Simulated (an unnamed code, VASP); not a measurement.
## Two plane-wave programs on SnO2

```
Sn O
1.0
     4.56131    0.00000    0.00000
     0.00000    4.56131    0.00000
     0.00000    0.00000    3.27698
Sn O
2 4
Direct
  0.00000 0.00000 0.00000
  0.50000 0.50000 0.50000
  0.69262 0.69262 0.00000
  0.30738 0.30738 0.00000
  0.80738 0.19262 0.50000
  0.19262 0.80738 0.50000
```

Alike in both runs: task single point; functional LDA; k mesh 6 × 6 × 8; occupations gaussian, width 0.02 eV; no spin polarisation.

|  | VASP | unnamed code |
| --- | --- | --- |
| version | VASP 6.6.1 | unnamed code |
| potentials or method | VASP PAW LDA potentials, release 64 (Sn_d, O), cutoff 600 eV | scalar-relativistic, plane waves, PAW |
| valence electrons in the cell | 52 | 52 |

```csv
,VASP,unnamed code,unnamed code less VASP
gap on the k mesh at the Fermi level (eV),1.57,1.53,-0.033
least direct gap on the mesh (eV),1.57,1.53,-0.033
pressure (GPa),9.1,7.7,-1.38
```

LDA's correlation is that of Perdew and Zunger in VASP and of Perdew and Wang (1992) in the unnamed code.

Time and hardware:

- unnamed code: 4.4 s of wall time on 2 threads of an AMD EPYC 7R13 (Zen 3), started by `dft run input.yaml --threads 2 --pin off --max-ram 32768MiB --backend cpu --events-out ev --progress --plain --runs-dir out`.

Each time is that of a single run on a shared host, so it is rough. A time includes anything else that the run computed. The unnamed code was a development build. These times show the scale of the cost.
